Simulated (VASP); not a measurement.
# SnO2 (P6_3/mmc) in VASP: further runs, part 2 of 2

VASP 6.6.1. The steps go on from the part before.

### 4 Single point, LDA

INCAR reads:

```
SYSTEM = SnO2
ALGO = Normal
EDIFF = 1E-6
ENCUT = 600
GGA_COMPAT = .False.
ISIF = 2
ISMEAR = 0
LASPH = .True.
LCHARG = .True.
LELF = .True.
LREAL = .False.
LVHAR = .True.
LWAVE = .False.
NBANDS = 35
NELM = 120
PREC = Accurate
SIGMA = 0.01
```

KPOINTS reads:

```
k-points
0
Gamma
  8 8 3
  0 0 0
```

POSCAR reads:

```
SnO2
1.0
    3.2305800000      0.0000000000      0.0000000000
   -1.6152900000      2.7977643490      0.0000000000
    0.0000000000      0.0000000000     10.7905600000
Sn O
2 4
Direct
    0.0000000000      0.0000000000      0.5000000000
    0.0000000000      0.0000000000      0.0000000000
    0.6666666667      0.3333333333      0.4058600000
    0.3333333333      0.6666666667      0.5941400000
    0.3333333333      0.6666666667      0.9058600000
    0.6666666667      0.3333333333      0.0941400000
```

Potentials or basis: VASP PAW LDA potentials, release 64 (Sn_d, O).

Command:

```console
> cat potpaw_LDA.64/Sn_d/POTCAR potpaw_LDA.64/O/POTCAR > POTCAR
> mpirun -np 1 vasp_std > vasp.out
```

OUTCAR:

```text
SYSTEM = SnO2
   EDIFF = 1E-6
   ENCUT = 600
   ISIF = 2
   ISMEAR = 0
   LASPH = .True.
   LREAL = .False.
   NELM = 120
   PREC = Accurate

 ion  position               nearest neighbor table
   1  0.000  0.000  0.500-   3 2.12   4 2.12   3 2.12   4 2.12   3 2.12   4 2.12
   2  0.000  0.000  0.000-   5 2.12   6 2.12   6 2.12   5 2.12   6 2.12   5 2.12
   3  0.667  0.333  0.406-   1 2.12   1 2.12   1 2.12
   4  0.333  0.667  0.594-   1 2.12   1 2.12   1 2.12
   5  0.333  0.667  0.906-   2 2.12   2 2.12   2 2.12
   6  0.667  0.333  0.094-   2 2.12   2 2.12   2 2.12

  LATTYP: Found a hexagonal cell.
 ALAT       =     3.2305800000
 C/A-ratio  =     3.3401308743

  Lattice vectors:

 A1 = (   3.2305800000,   0.0000000000,   0.0000000000)
 A2 = (  -1.6152900000,   2.7977643490,   0.0000000000)
 A3 = (   0.0000000000,   0.0000000000,  10.7905600000)

Analysis of symmetry for initial positions (statically):
=====================================================================
 Subroutine PRICEL returns:
 Original cell was already a primitive cell.

 Routine SETGRP: Setting up the symmetry group for a
[... 177 lines left out ...]
 cond. band min:       3.7386366856   @ k =   0.0000   0.0000   0.0000
 fundamental gap:      1.9546634340
 Fermi energy:         1.8294557812

 k-point     1 :       0.0000    0.0000    0.0000
  band No.  band energies     occupation
      1     -18.1415      2.00000
      2     -18.1410      2.00000
      3     -17.9495      2.00000
      4     -17.9495      2.00000
      5     -17.9495      2.00000
      6     -17.9495      2.00000
[... 749 lines left out ...]
     34      12.3012      0.00000
     35      13.1392      0.00000

------------------------ aborting loop because EDIFF is reached ----------------------------------------

  FORCE on cell =-STRESS in cart. coord.  units (eV):
  Direction    XX          YY          ZZ          XY          YZ          ZX
  --------------------------------------------------------------------------------------
  -------------------------------------------------------------------------------------
  Total       -5.1714293     -5.1714293     -2.9329913      0.0000000     -0.0000000      0.0000000
  in kB      -84.9543378    -84.9543378    -48.1821025      0.0000000     -0.0000000      0.0000000
  external PRESSURE =     -72.6969260 kB  Pullay stress =       0.0000000 kB

 VOLUME and BASIS-vectors are now :
 -----------------------------------------------------------------------------
  energy-cutoff  :      600.00
  volume of cell :       97.53
      direct lattice vectors                 reciprocal lattice vectors
     3.230580000  0.000000000  0.000000000     0.309541940  0.178714122  0.000000000
    -1.615290000  2.797764349  0.000000000     0.000000000  0.357428245  0.000000000
     0.000000000  0.000000000 10.790560000     0.000000000  0.000000000  0.092673596

 POSITION                                       TOTAL-FORCE (eV/Angst)
 -----------------------------------------------------------------------------------
      0.00000      0.00000      5.39528        -0.000000      0.000000      0.000000
      0.00000      0.00000      0.00000        -0.000000      0.000000      0.000000
      1.61529      0.93259      4.37946        -0.000000      0.000000      0.638706
     -0.00000      1.86518      6.41110         0.000000     -0.000000     -0.638706
     -0.00000      1.86518      9.77474         0.000000      0.000000      0.638706
      1.61529      0.93259      1.01582        -0.000000      0.000000     -0.638706
 -----------------------------------------------------------------------------------
    total drift:                                0.000000      0.000000      0.000000

  FREE ENERGIE OF THE ION-ELECTRON SYSTEM (eV)
  ---------------------------------------------------
  free  energy   TOTEN  =       -40.7379349850 eV

  energy  without entropy=      -40.7379349850  energy(sigma->0) =      -40.73793498
```

stdout:

```text
POSCAR found type information on POSCAR SnO
 POSCAR found :  2 types and       6 ions
 scaLAPACK will be used
 LDA part: xc-table for (Slater(with rela. corr.)+CA(PZ))
 , standard interpolation
 POSCAR, INCAR and KPOINTS ok, starting setup
 FFT: planning ... GRIDC
 FFT: planning ... GRID_SOFT
 FFT: planning ... GRID
 WAVECAR not read
 entering main loop
```

It took 2.6 min on 1 thread of Intel Xeon 8259CL, shared host; peak memory 0.24 GiB.

Results:

```yaml
Free_energy: -40.7379 eV
Pressure: -7.3 GPa
Largest_force: 0.639 eV/Å
Band_gap_on_the_k_mesh: 1.95 eV (least direct gap 2.38 eV)
```

Forces on the atoms (eV/Å):
```
Sn   0.000  0.000  0.000
Sn   0.000  0.000  0.000
O    0.000  0.000  0.639
O    0.000  0.000 -0.639
O    0.000  0.000  0.639
O    0.000  0.000 -0.639
```

Levels at points of the mesh, in eV from the valence-band top:
```csv
k point,band 24,band 25,band 26,band 27,band 28,band 29
"(0.00, 0.00, 0.00)",-0.88,-0.88,-0.42,1.95,2.69,5.23
"(0.50, 0.00, 0.00)",-0.54,-0.47,-0.09,4.93,5.07,6.73
```

Caveat: the cell stands under tension; spin-orbit coupling is left out, which moves the levels of the heavy elements. A k mesh can miss the band edges.

### 5 Overview

```csv
level,potentials or basis,gap on the mesh (eV),pressure (GPa),largest force (eV/Å)
PBEsol,"VASP PAW PBE potentials, release 64 (Sn_d, O)",2.05,-3.9,0.34
BLYP,"VASP PAW PBE potentials, release 64 (Sn_d, O)",2.07,4.0,0.14
LDA,"VASP PAW LDA potentials, release 64 (Sn_d, O)",1.95,-7.3,0.64
```

Alike in all rows: task single point; no spin polarisation; cell as given; k mesh 8 × 8 × 3; cutoff (eV) 600; smearing gaussian 0.01 eV.

Caveats: spin-orbit coupling is left out, which moves the levels of the heavy elements; the cell stands under tension (at least some runs); the PAW data sets were made with another functional, which shifts forces and pressure a little (at least some runs); the cell stands under pressure (at least some runs).

Total energies depend on the potentials used, so only differences within one code and one set of settings carry meaning.
